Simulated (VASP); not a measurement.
Runs of VASP 6.6.1 on SnSe2. The structure is that of space group P-6m2 (No. 187), or close to it. The cells are those of the table. 

```csv
level,potentials or basis,cell,gap on the mesh (eV),largest force (eV/Å)
LDA,"VASP PAW LDA potentials, release 64 (Sn_d, Se)","a = 3.760, b = 3.760, c = 30.532 Å, angles 90.0, 90.0, 120.0°, 3 atoms",none,0.11
PBE,"VASP PAW PBE potentials, release 64 (Sn_d, Se)","a = 3.760, b = 3.760, c = 30.532 Å, angles 90.0, 90.0, 120.0°, 3 atoms",0.05,0.31
PBEsol,"VASP PAW PBE potentials, release 64 (Sn_d, Se)","a = 3.730, b = 3.730, c = 30.532 Å, angles 90.0, 90.0, 120.0°, 3 atoms",none,(b)
PBE,"VASP PAW PBE potentials, release 64 (Sn_d, Se)","a = 3.794, b = 3.794, c = 30.532 Å, angles 90.0, 90.0, 120.0°, 3 atoms",(a),0.01
```

Alike in all rows: task single point; no spin polarisation; k mesh 12 × 12 × 1; cutoff (eV) 520; smearing fermi-dirac 0.02 eV.

Estimate the missing entries.

(a) 0.02; (b) 0.02.

Caveats: spin-orbit coupling is left out, which moves the levels of the heavy elements; the PAW data sets were made with another functional, which shifts forces and pressure a little (some runs).

A k mesh can miss the band edges, and the runs leave out spin-orbit coupling on Se, Sn.

A gap of «none» marks levels without a gap at the run's occupations.

Wall-clock times with 3 atoms in the input: LDA single point, 2 min; PBE single point (2 runs), 2.2 to 2.5 min each; PBEsol single point, 3 min. They ran on one MPI rank of Intel Xeon Platinum 8559C (Emerald Rapids). Launch command: `mpirun -np 1 vasp_std > vasp.out`. Each time covers all that its run computed. The hosts were shared with other jobs.
